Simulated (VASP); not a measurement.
Input of a VASP 6.6.1 run:

INCAR

```
PREC = Accurate
ENCUT = 520
EDIFF = 1E-7
ISMEAR = -1
SIGMA = 0.1
LREAL = F
LASPH = T
NELM = 80
ALGO = Normal
ISIF = 2
LWAVE = F
LCHARG = F
GGA = PE
NBANDS = 10
```

Contents of KPOINTS:

```
regular mesh
0
Gamma
  13 13 13
```

POSCAR

```
Fe
1.0
   -1.4290000000      1.4290000000      1.4290000000
    1.4290000000     -1.4290000000      1.4290000000
    1.4290000000      1.4290000000     -1.4290000000
Fe
1
Direct
    0.0000000000      0.0000000000      0.0000000000
```

Potentials or basis: VASP PAW PBE potentials, release 64 (Fe).

Run with:

```console
$ cat potpaw_PBE.64/Fe/POTCAR > POTCAR
$ mpirun -np 1 vasp_std > vasp.out
```

Q: Predict the pressure.

A: -21.5 GPa.

Q: Predict the band gap on the k mesh.

A: Zero (band 4 reaches 6.40 eV, above the bottom of band 5 at 4.71 eV).

Caveat: the run has no spin polarisation. Spin polarisation is off, so any magnetic state and its effect on volume and gap are missing.

Run time: the PBE single point behind this took 8.1 s of wall time on one MPI rank of Intel Xeon 8259CL. The host was shared with other jobs.
